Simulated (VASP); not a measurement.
# SiW3 (I4mm) in VASP: notebook

Runs on SiW3. Level: PBE. Tasks: single point.

Everything below comes from runs of VASP 6.6.1. Logs are shortened: lines on timing, memory, paths and dates and some standing lists are left out, and cuts for length are marked.

### Step 1. The cell of the first run

Symmetry: I4mm, No. 107, tetragonal system. The conventional cell has a = 5.208 Å, b = 5.208 Å, c = 5.208 Å, α = 90.00°, β = 90.00°, γ = 90.00°. Si (site symmetry 4mm) has 6 W at 2.50 to 2.70 Å within 3.3 Å. W (site symmetry 4mm) has 2 Si at 2.50 to 2.70 Å and 4 W at 2.60 Å within 3.3 Å. Within 3.4 Å of W (site symmetry 2mm) lie 4 W at 2.60 Å and 2 Si at 2.61 Å.

### Step 2. Single point, PBE

Input file INCAR:

```
SYSTEM = SiW3
PREC = Accurate
ENCUT = 520
EDIFF = 1E-7
ISMEAR = 0
SIGMA = 0.15
LREAL = .False.
LASPH = .True.
NELM = 60
ALGO = Fast
ISIF = 2
LWAVE = .False.
LCHARG = .False.
GGA = PE
NBANDS = 31
```

Input file KPOINTS:

```
Automatic mesh
0
Gamma
  14 14 14
  0 0 0
```

Input file POSCAR:

```
SiW3
1.0
   -2.6037661906      2.6037661906      2.6037661906
    2.6037661906     -2.6037661906      2.6037661906
    2.6037661906      2.6037661906     -2.6037661906
Si W
1 3
Direct
    0.0192029531      0.0192029531      0.0000000000
    0.5000000000      0.5000000000      0.0000000000
    0.5000000000      0.0000000000      0.5000000000
    0.0000000000      0.5000000000      0.5000000000
```

Potentials or basis: VASP PAW PBE potentials, release 64 (Si, W_sv).

Run with:

```bash
$ cat potpaw_PBE.64/Si/POTCAR potpaw_PBE.64/W_sv/POTCAR > POTCAR
$ mpirun -np 1 vasp_std > vasp.out
```

OUTCAR:

```text
SYSTEM = SiW3
   PREC = Accurate
   ENCUT = 520
   EDIFF = 1E-7
   ISMEAR = 0
   LREAL = .False.
   LASPH = .True.
   NELM = 60
   ISIF = 2
   GGA = PE

 ion  position               nearest neighbor table
   1  0.019  0.019  0.000-   2 2.50   3 2.61   4 2.61   4 2.61   3 2.61   2 2.70
   2  0.500  0.500  0.000-   1 2.50   3 2.60   4 2.60   3 2.60   4 2.60   1 2.70
   3  0.500  0.000  0.500-   2 2.60   4 2.60   2 2.60   4 2.60   1 2.61   1 2.61
   4  0.000  0.500  0.500-   2 2.60   3 2.60   2 2.60   3 2.60   1 2.61   1 2.61

  LATTYP: Found a body centered cubic cell.
 ALAT       =     5.2075323812

  Lattice vectors:

 A1 = (  -2.6037661906,   2.6037661906,   2.6037661906)
 A2 = (   2.6037661906,  -2.6037661906,   2.6037661906)
 A3 = (   2.6037661906,   2.6037661906,  -2.6037661906)

Analysis of symmetry for initial positions (statically):
=====================================================================
 Subroutine PRICEL returns:
 Original cell was already a primitive cell.

 Routine SETGRP: Setting up the symmetry group for a
 body centered cubic supercell.

 Subroutine GETGRP returns: Found  8 space group operations
 (whereof  8 operations were pure point group operations)
 out of a pool of 48 trial point group operations.

The static configuration has the point symmetry C_4v.

Analysis of symmetry for dynamics (positions and initial velocities):
=====================================================================
 Subroutine PRICEL returns:
 Original cell was already a primitive cell.

 Routine SETGRP: Setting up the symmetry group for a
 body centered cubic supercell.

 Subroutine GETGRP returns: Found  8 space group operations
 (whereof  8 operations were pure point group operations)
 out of a pool of 48 trial point group operations.

The dynamic configuration has the point symmetry C_4v.

 Subroutine INISYM returns: Found  8 space group operations
 (whereof  8 operations are pure point group operations),
 and found     1 'primitive' translations

----------------------------------------------------------------------------------------

                                     Primitive cell

  volume of cell :      70.6100

  direct lattice vectors                    reciprocal lattice vectors
    -2.603766191  2.603766191  2.603766191     0.000000000  0.192029531  0.192029531
     2.603766191 -2.603766191  2.603766191     0.192029531  0.000000000  0.192029531
     2.603766191  2.603766191 -2.603766191     0.192029531  0.192029531  0.000000000

  length of vectors
     4.509855333  4.509855333  4.509855333     0.271570767  0.271570767  0.271570767

  position of ions in fractional coordinates (direct lattice)
     0.019202953  0.019202953  0.000000000
     0.500000000  0.500000000  0.000000000
     0.500000000  0.000000000  0.500000000
     0.000000000  0.500000000  0.500000000

  ion indices of the primitive-cell ions
   primitive index   ion index
                 1           1
                 2           2
                 3           3
                 4           4

----------------------------------------------------------------------------------------

 KPOINTS: Automatic mesh

Automatic generation of k-mesh.
 Grid dimensions read from file:
 generate k-points for:   14   14   14

 Generating k-lattice:

  Cartesian coordinates                     Fractional coordinates (reciprocal lattice)
     0.000000000  0.013716395  0.013716395     0.071428571  0.000000000  0.000000000
     0.013716395  0.000000000  0.013716395     0.000000000  0.071428571  0.000000000
     0.013716395  0.013716395  0.000000000     0.000000000  0.000000000  0.071428571

  Length of vectors
     0.019397912  0.019397912  0.019397912

  Shift w.r.t. Gamma in fractional coordinates (k-lattice)
     0.000000000  0.000000000  0.000000000

 Subroutine IBZKPT returns following result:
 ===========================================

 Found    244 irreducible k-points:

 Following reciprocal coordinates:
            Coordinates               Weight
  0.000000  0.000000  0.000000      1.000000
  0.071429  0.000000  0.000000      8.000000
  0.000000  0.000000  0.071429      4.000000
  0.142857  0.000000  0.000000      8.000000
  0.000000  0.000000  0.142857      4.000000
  0.214286  0.000000  0.000000      8.000000
[... 16 lines left out ...]
  0.071429 -0.000000  0.214286     16.000000
  0.285714  0.071429  0.000000     16.000000
 [... further k-points ...]
   k-points           NKPTS =    244   k-points in BZ     NKDIM =    244   number of bands    NBANDS=     31
   number of dos      NEDOS =    301   number of ions     NIONS =      4
   total plane-waves  NPLWV =  46656
   dimension x,y,z NGX =    36 NGY =   36 NGZ =   36
   dimension x,y,z NGXF=    72 NGYF=   72 NGZF=   72
   ions per type =               1   3
   NGX,Y,Z   is equivalent  to a cutoff of  13.27, 13.27, 13.27 a.u.
   NGXF,Y,Z  is equivalent  to a cutoff of  26.54, 26.54, 26.54 a.u.
 SYSTEM =  SiW3
   PREC   = accura    normal or accurate (medium, high low for compatibility)
   ISTART =      0    job   : 0-new  1-cont  2-samecut
   ICHARG =      2    charge: 1-file 2-atom 10-const
   ISPIN  =      1    spin polarized calculation?
   LNONCOLLINEAR =      F non collinear calculations
   LSORBIT =      F    spin-orbit coupling
   LASPH  =      T    aspherical Exc in radial PAW
   ENCUT  =  520.0 eV  38.22 Ry    6.18 a.u.   8.39  8.39  8.39*2*pi/ulx,y,z
   NELM   =     60;   NELMIN=  2; NELMDL= -5     # of ELM steps
   EDIFF  = 0.1E-06   stopping-criterion for ELM
   LREAL  =      F    real-space projection
   EDIFFG = 0.1E-05   stopping-criterion for IOM
   NSW    =      0    number of steps for IOM
   IBRION =     -1    ionic relax: 0-MD 1-quasi-New 2-CG
   NFREE  =      0    steps in history (QN), initial steepest desc. (CG)
   ISIF   =      2    stress and relaxation
   ISYM   =      2    0-nonsym 1-usesym 2-fastsym
   POTIM  = 0.5000    time-step for ionic-motion
   TEBEG  =    0.0;   TEEND  =   0.0 temperature during run
   PSTRESS=    0.0 pullay stress
   NELECT =      46.0000    total number of electrons
   NUPDOWN=      -1.0000    fix difference up-down
   EMIN   =  10.00;   EMAX   =-10.00  energy-range for DOS
   EFERMI =   0.00;   METHOD = LEGACY
   ISMEAR =     0;   SIGMA  =   0.15  broadening in eV -4-tet -1-fermi 0-gaus
   EFERMI_NEDOS =   21; number of points for ismear=-14 and -15
   IALGO  =     68    algorithm
   IMIX   =      4    mixing-type and parameters
     AMIX     =   0.40;   BMIX     =  1.00
     AMIX_MAG =   1.60;   BMIX_MAG =  1.00
  volume/ion in A,a.u.               =      17.65       119.12
  Fermi-wavevector in a.u.,A,eV,Ry     =   1.419184  2.681869 27.403277  2.014084
  Thomas-Fermi vector in A             =   2.540231
   LORBIT       =      0    0 simple, 1 ext, 2 COOP (PROOUT), +10 PAW based schemes
   GGA     = PE    functional components
   LHFCALC =     F    Hartree Fock is set to
   AEXX    =    0.0000 exact exchange contribution
   IVDW    =     0    specifies the selected vdW correction
   LEPSILON=     F    determine dielectric tensor
   LRPA    =     F    only Hartree local field effects (RPA)
 non-spin polarized calculation
 RMM-DIIS sequential band-by-band and
 Gauss-broadening in eV      SIGMA  =   0.15
  energy-cutoff  :      520.00
  volume of cell :       70.61
 maximum number of plane-waves:      1926
 NGX is ok and might be reduce to    36

 number of electron      46.0000006 magnetization

 Free energy of the ion-electron system (eV)
  ---------------------------------------------------
  ext. energy  EPLUGINS =         0.00000000
  ---------------------------------------------------
  free energy    TOTEN  =       -38.88654249 eV

  energy without entropy =      -38.83121491  energy(sigma->0) =      -38.85887870

 E-fermi :   9.0952     XC(G=0): -12.2635

 val. band max:        9.0945004153   @ k =  -0.3571   0.4286   0.0714
 cond. band min:       9.0965108645   @ k =   0.1429   0.1429   0.2857
 fundamental gap:      0.0020104492
 Fermi energy:         9.0952243626

 k-point     1 :       0.0000    0.0000    0.0000
  band No.  band energies     occupation
      1     -64.9098      2.00000
      2     -64.7497      2.00000
      3     -64.7402      2.00000
      4     -29.6791      2.00000
      5     -29.6760      2.00000
      6     -29.6760      2.00000
[... 23 lines left out ...]
     30      12.8551      0.00000
     31      14.4796      0.00000

 k-point     2 :       0.0714    0.0000    0.0000
  band No.  band energies     occupation
      1     -64.9079      2.00000
      2     -64.7512      2.00000
      3     -64.7407      2.00000
      4     -29.6763      2.00000
      5     -29.6637      2.00000
      6     -29.6605      2.00000
[... 23 lines left out ...]
     30      12.7824      0.00000
     31      14.2440      0.00000

 k-point     3 :       0.0000    0.0000    0.0714
  band No.  band energies     occupation
      1     -64.9080      2.00000
      2     -64.7498      2.00000
      3     -64.7420      2.00000
      4     -29.6794      2.00000
      5     -29.6610      2.00000
      6     -29.6601      2.00000
[... 23 lines left out ...]
     30      12.7798      0.00000
     31      14.2340      0.00000

 k-point     4 :       0.1429    0.0000    0.0000
  band No.  band energies     occupation
      1     -64.9025      2.00000
      2     -64.7560      2.00000
      3     -64.7415      2.00000
      4     -29.6770      2.00000
      5     -29.6186      2.00000
      6     -29.6140      2.00000
[... 635 lines left out ...]
     30      12.4270      0.00000
     31      12.9889      0.00000

 k-point    23 :       0.0714   -0.0000    0.2143
  band No.  band energies     occupation
      1     -64.8882      2.00000
      2     -64.7628      2.00000
      3     -64.7491      2.00000
      4     -29.6664      2.00000
      5     -29.5426      2.00000
      6     -29.4399      2.00000
[... 23 lines left out ...]
     30      12.4264      0.00000
     31      12.9944      0.00000

 k-point    24 :       0.2857    0.0714    0.0000
  band No.  band energies     occupation
      1     -64.8747      2.00000
      2     -64.7833      2.00000
      3     -64.7423      2.00000
      4     -29.6645      2.00000
      5     -29.4452      2.00000
      6     -29.3233      2.00000
[... 23 lines left out ...]
     30      12.2786      0.00000
     31      12.4193      0.00000

 [... further k-points ...]

------------------------ aborting loop because EDIFF is reached ----------------------------------------

  FORCE on cell =-STRESS in cart. coord.  units (eV):
  Direction    XX          YY          ZZ          XY          YZ          ZX
  --------------------------------------------------------------------------------------
  -------------------------------------------------------------------------------------
  Total        0.1381792      0.1381792      0.6511039      0.0000000     -0.0000000      0.0000000
  in kB        3.1353600      3.1353600     14.7738927      0.0000000     -0.0000000      0.0000000
  external PRESSURE =       7.0148709 kB  Pullay stress =       0.0000000 kB

 VOLUME and BASIS-vectors are now :
 -----------------------------------------------------------------------------
  energy-cutoff  :      520.00
  volume of cell :       70.61
      direct lattice vectors                 reciprocal lattice vectors
    -2.603766191  2.603766191  2.603766191     0.000000000  0.192029531  0.192029531
     2.603766191 -2.603766191  2.603766191     0.192029531  0.000000000  0.192029531
     2.603766191  2.603766191 -2.603766191     0.192029531  0.192029531  0.000000000

 POSITION                                       TOTAL-FORCE (eV/Angst)
 -----------------------------------------------------------------------------------
      0.00000      0.00000      0.10000        -0.000000     -0.000000     -0.518572
      0.00000      0.00000      2.60377         0.000000      0.000000      0.832458
      0.00000      2.60377      0.00000         0.000000     -0.000000     -0.156943
      2.60377      0.00000      0.00000        -0.000000      0.000000     -0.156943
 -----------------------------------------------------------------------------------
    total drift:                                0.000000      0.000000     -0.000033

  FREE ENERGIE OF THE ION-ELECTRON SYSTEM (eV)
  ---------------------------------------------------
  free  energy   TOTEN  =       -38.8865424909 eV

  energy  without entropy=      -38.8312149077  energy(sigma->0) =      -38.85887870
```

It took 10 min on 1 thread of Intel Xeon 6975P-C, shared host; peak memory 0.53 GiB.

What came out:

| Property | Result |
| --- | --- |
| Free energy | -38.8865 eV |
| Pressure | 0.7 GPa |
| Largest force | 0.832 eV/Å |
| Band gap on the k mesh | zero (bands 23 and 24 overlap by 1.72 eV) |

Forces in eV/Å, atoms in the order of the input:
```
Si   0.000  0.000 -0.519
W    0.000  0.000  0.832
W    0.000  0.000 -0.157
W    0.000  0.000 -0.157
```

Levels at points of the mesh, in eV from the Fermi level:
| k point | band 19 | band 20 | band 21 | band 22 | band 23 | band 24 | band 25 | band 26 | band 27 | band 28 |
| --- | --- | --- | --- | --- | --- | --- | --- | --- | --- | --- |
| (0.00, 0.00, 0.00) | -3.80 | -0.45 | -0.31 | -0.31 | 0.44 | 0.57 | 1.93 | 1.93 | 1.94 | 3.76 |
| (0.50, 0.00, 0.00) | -1.83 | -1.70 | -1.07 | -0.48 | -0.40 | -0.38 | -0.19 | 0.75 | 1.76 | 1.85 |
| (0.00, 0.00, 0.50) | -1.84 | -1.70 | -1.07 | -0.47 | -0.41 | -0.38 | -0.20 | 0.76 | 1.57 | 1.77 |
| (0.50, 0.50, 0.50) | -3.01 | -2.74 | -2.68 | -2.68 | 0.00 | 0.02 | 1.14 | 1.14 | 1.14 | 3.55 |

Caveat: the cell differs from its parent crystal (all Si atoms moved -0.100 Å, as atom 1 towards its neighbour atom 2 (W) at 2.604 Å); spin-orbit coupling is left out, which moves the levels of the heavy elements.

### Step 3. Single point, PBE

Input file INCAR:

```
SYSTEM = SiW3
PREC     = Accurate       ! precision mode
ENCUT    = 520            ! plane-wave cutoff, eV
EDIFF    = 1E-7           ! SCF threshold, eV
ISMEAR   = 0              ! smearing method
SIGMA    = 0.15           ! smearing width, eV
LREAL    = .False.        ! projectors in reciprocal space
LASPH    = .True.         ! aspherical terms in the spheres
NELM     = 100            ! most SCF steps
ALGO     = Fast           ! electronic algorithm
ISIF     = 2              ! what is computed and relaxed
LWAVE    = .False.        ! write WAVECAR
LCHARG   = .False.        ! write CHGCAR
GGA      = PE             ! functional
NBANDS   = 31             ! bands
```

KPOINTS is that of step 2.

Edit POSCAR of step 2 so:

```diff
@@ -8,3 +8,3 @@
 Direct
-    0.0192029531      0.0192029531      0.0000000000
+   -0.0144022148     -0.0144022148      0.0000000000
     0.5000000000      0.5000000000      0.0000000000
```

Potentials or basis: VASP PAW PBE potentials, release 64 (Si, W_sv).

Run with:

```bash
$ cat potpaw_PBE.64/Si/POTCAR potpaw_PBE.64/W_sv/POTCAR > POTCAR
$ mpirun -np 1 vasp_std > vasp.out
```

It took 9.8 min on 1 thread of Intel Xeon 6975P-C, shared host; peak memory 0.53 GiB.

The run converged. Its results:

| Item | Value |
| --- | --- |
| Free energy | -38.8977 eV |
| Pressure | 0.5 GPa |
| Largest force | 0.615 eV/Å |
| Band gap on the k mesh | zero (bands 23 and 24 overlap by 1.72 eV) |

Forces on the atoms (eV/Å):
```
Si   0.000  0.000  0.377
W    0.000  0.000 -0.615
W    0.000  0.000  0.119
W    0.000  0.000  0.119
```

Stress tensor (GPa, compression positive):
```
0.33 0.00 0.00
0.00 0.33 0.00
0.00 0.00 0.99
```

Levels at points of the mesh, in eV from the Fermi level:
```tsv
k point	band 21	band 22	band 23	band 24	band 25	band 26
(0.00, 0.00, 0.00)	-0.32	-0.32	0.43	0.51	1.93	1.93
(0.50, 0.00, 0.00)	-1.07	-0.48	-0.41	-0.38	-0.19	0.75
(0.00, 0.00, 0.50)	-1.07	-0.47	-0.41	-0.38	-0.20	0.76
(0.50, 0.50, 0.50)	-2.71	-2.71	0.00	0.02	1.14	1.14
```

Caveat: the cell differs from its parent crystal (all Si atoms moved +0.075 Å, as atom 1 towards its neighbour atom 2 (W) at 2.604 Å); spin-orbit coupling is left out, which moves the levels of the heavy elements.

### Step 4. Single point, PBE

Input file INCAR:

```
PREC = Accurate
ENCUT = 520
EDIFF = 1E-7
ISMEAR = 0
SIGMA = 0.15
LREAL = F
LASPH = T
NELM = 60
ALGO = Fast
ISIF = 2
LWAVE = F
LCHARG = F
GGA = PE
NBANDS = 31
```

Input file KPOINTS:

```
regular mesh
0
Gamma
  14 14 14
```

Edit POSCAR of step 3 so:

```diff
@@ -8,3 +8,3 @@
 Direct
-   -0.0144022148     -0.0144022148      0.0000000000
+    0.0096014765      0.0096014765      0.0000000000
     0.5000000000      0.5000000000      0.0000000000
```

Potentials or basis: VASP PAW PBE potentials, release 64 (Si, W_sv).

Run with:

```bash
$ cat potpaw_PBE.64/Si/POTCAR potpaw_PBE.64/W_sv/POTCAR > POTCAR
$ mpirun -np 1 vasp_std > vasp.out
```

OUTCAR:

```text
PREC = Accurate
   ENCUT = 520
   EDIFF = 1E-7
   ISMEAR = 0
   LREAL = F
   LASPH = T
   NELM = 60
   ISIF = 2
   GGA = PE

 ion  position               nearest neighbor table
   1  0.010  0.010  0.000-   2 2.55   3 2.60   4 2.60   4 2.60   3 2.60   2 2.65
   2  0.500  0.500  0.000-   1 2.55   3 2.60   4 2.60   3 2.60   4 2.60   1 2.65
   3  0.500  0.000  0.500-   2 2.60   4 2.60   2 2.60   4 2.60   1 2.60   1 2.60
   4  0.000  0.500  0.500-   2 2.60   3 2.60   2 2.60   3 2.60   1 2.60   1 2.60

[... 1017 lines left out ...]
  Direction    XX          YY          ZZ          XY          YZ          ZX
  --------------------------------------------------------------------------------------
  -------------------------------------------------------------------------------------
  Total        0.1530503      0.1530503      0.2807802      0.0000000     -0.0000000      0.0000000
  in kB        3.4727930      3.4727930      6.3710522      0.0000000     -0.0000000      0.0000000
  external PRESSURE =       4.4388794 kB  Pullay stress =       0.0000000 kB

 VOLUME and BASIS-vectors are now :
 -----------------------------------------------------------------------------
  energy-cutoff  :      520.00
  volume of cell :       70.61
      direct lattice vectors                 reciprocal lattice vectors
    -2.603766191  2.603766191  2.603766191     0.000000000  0.192029531  0.192029531
     2.603766191 -2.603766191  2.603766191     0.192029531  0.000000000  0.192029531
     2.603766191  2.603766191 -2.603766191     0.192029531  0.192029531  0.000000000

 POSITION                                       TOTAL-FORCE (eV/Angst)
 -----------------------------------------------------------------------------------
      0.00000      0.00000      0.05000        -0.000000     -0.000000     -0.246121
      0.00000      0.00000      2.60377         0.000000      0.000000      0.405253
      0.00000      2.60377      0.00000        -0.000000     -0.000000     -0.079566
      2.60377      0.00000      0.00000        -0.000000     -0.000000     -0.079566
 -----------------------------------------------------------------------------------
    total drift:                                0.000000      0.000000     -0.000022

  FREE ENERGIE OF THE ION-ELECTRON SYSTEM (eV)
  ---------------------------------------------------
  free  energy   TOTEN  =       -38.9055000800 eV

  energy  without entropy=      -38.8499794986  energy(sigma->0) =      -38.87773979
```

Wall time 11 min (1 thread of Intel Xeon 6975P-C, shared host); peak memory 0.53 GiB.

What came out:

| Item | Value |
| --- | --- |
| Free energy | -38.9055 eV |
| Pressure | 0.4 GPa |
| Largest force | 0.405 eV/Å |
| Band gap on the k mesh | zero (bands 23 and 24 overlap by 1.73 eV) |

Forces in eV/Å, atoms in the order of the input:
```
Si   0.000  0.000 -0.246
W    0.000  0.000  0.405
W    0.000  0.000 -0.080
W    0.000  0.000 -0.080
```

Caveat: the cell differs from its parent crystal (all Si atoms moved -0.050 Å, as atom 1 towards its neighbour atom 2 (W) at 2.604 Å); spin-orbit coupling is left out, which moves the levels of the heavy elements.

### Step 5. Overview

| cell | gap on the mesh (eV) | pressure (GPa) | largest force (eV/Å) |
| --- | --- | --- | --- |
| as given, atomic positions A | none | 0.7 | 0.83 |
| as given, atomic positions B | none | 0.5 | 0.61 |
| as given, atomic positions C | none | 0.4 | 0.41 |

Alike in all rows: task single point; level PBE; potentials or basis VASP PAW PBE potentials, release 64 (Si, W_sv); no spin polarisation; k mesh 14 × 14 × 14; cutoff (eV) 520; smearing gaussian 0.15 eV.

Caveats: spin-orbit coupling is left out, which moves the levels of the heavy elements.

Absolute energies hang on the potentials; compare differences alone.
